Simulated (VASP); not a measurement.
Crystal: Cr.

```xyz
1
Lattice="-1.4150 1.4150 1.4150 1.4150 -1.4150 1.4150 1.4150 1.4150 -1.4150" Properties=species:S:1:pos:R:3 pbc="T T T"
Cr    0.0000    0.0000    0.0000
```

Base run:

- Program: VASP 6.6.1
- Functional: r2SCAN
- Potentials or basis: VASP PAW PBE potentials, release 64 (Cr_pv)
- Cutoff: 550 eV
- k mesh: 15 × 15 × 15
- Occupations: fermi-dirac, width 0.3 eV
- Spin: no spin polarisation

Its results: band gap on the k mesh zero (bands 6 and 7 overlap by 3.42 eV); pressure 2.3 GPa.

Problem. The run is repeated on the same cell with these changes: occupations from fermi-dirac, width 0.3 eV to fermi-dirac, width 0.1 eV. What comes out?

Solution. Band gap on the k mesh zero (bands 6 and 7 overlap by 3.41 eV); pressure 0.6 GPa.

Caveats: the PAW data sets were made with another functional, which shifts forces and pressure a little; the run has no spin polarisation; so wide a smearing shifts energies and pressures (at least some runs).

Time and hardware: of two timed runs behind this (r2SCAN single point), the shorter took 2.5 min of wall time and the longer 2.8 min, on one MPI rank of Intel Xeon 8259CL. Launch command: `mpirun -np 1 vasp_std > vasp.out`. The hosts were shared with other jobs, which can slow a run.
